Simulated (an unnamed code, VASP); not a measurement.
# TiZn3 in VASP and in the unnamed code

INCAR

```
  ALGO = Normal
  EDIFF = 1E-6
  ENCUT = 520
  GGA = CA
  ISIF = 2
  ISMEAR = -1
  LASPH = True
  LCHARG = True
  LELF = True
  LREAL = False
  LVHAR = True
  LWAVE = False
  NBANDS = 32
  NELM = 100
  PREC = Accurate
  SIGMA = 0.05
```

Contents of KPOINTS:

```
k-points
0
Gamma
  9 9 9
```

POSCAR

```
TiZn3
1.0
    3.9582418185      0.0000000000      0.0000000000
    0.0000000000      3.9582418185      0.0000000000
    0.0000000000      0.0000000000      3.9582418185
Ti Zn
1 3
Direct
    0.0000000000      0.0000000000      0.0000000000
    0.0000000000      0.5000000000      0.5000000000
    0.5000000000      0.0000000000      0.5000000000
    0.5000000000      0.5000000000      0.0000000000
```

Input for the unnamed code:

```yaml
crystal:
  lattice:
    - [3.9582418185, 0.0, 0.0]
    - [0.0, 3.9582418185, 0.0]
    - [0.0, 0.0, 3.9582418185]
  atoms:
    - { symbol: Ti, position: [0.0, 0.0, 0.0] }
    - { symbol: Zn, position: [0.0, 0.5, 0.5] }
    - { symbol: Zn, position: [0.5, 0.0, 0.5] }
    - { symbol: Zn, position: [0.5, 0.5, 0.0] }
kpoints:
  mp_grid: { grid: [9, 9, 9] }
  band_path:
    path:
      - [0.0, 0.0, 0.0]
      - [0.0, 0.5, 0.0]
      - [0.5, 0.5, 0.0]
      - [0.0, 0.0, 0.0]
      - [0.5, 0.5, 0.5]
      - [0.0, 0.5, 0.0]
      - [0.5, 0.5, 0.5]
      - [0.5, 0.5, 0.0]
    npoints: 5
scf:
  occupations: { method: fermi_dirac, width: 0.05 }
hamiltonian:
  xc: lda
  pseudopotentials: { kind: all_electron, lapw: { basis_error: 0.001 } }
output:
  forces: true
  stress: true
  eigenvalues: true
```

Change from the starting cell: volume scaled by 1.02.

Alike in both runs: task single point; functional LDA; k mesh 9 × 9 × 9; occupations fermi-dirac, width 0.05 eV; no spin polarisation.

```csv
,VASP,unnamed code
version,VASP 6.6.1,unnamed code
potentials or method,"VASP PAW LDA potentials, release 64 (Ti_sv, Zn), cutoff 520 eV","all-electron LAPW, scalar-relativistic"
```

```csv
,VASP,unnamed code,unnamed code less VASP
pressure (GPa),-10.9,-11.4,-0.45
```

LDA's correlation is that of Perdew and Zunger in VASP and of Perdew and Wang (1992) in the unnamed code. The unnamed code ran all-electron here, and VASP with PAW potentials.

Run times:

- unnamed code: 21 s of wall time on 1 thread of an Intel Xeon 6975P-C (Granite Rapids), started by `dft run input.yaml --threads 1 --pin off --max-ram 4096MiB --backend cpu --events-out ev --progress --plain --runs-dir out`.

Each run was timed once on a shared host, so it is rough. A time includes anything else that the run computed. The unnamed code was a development build.
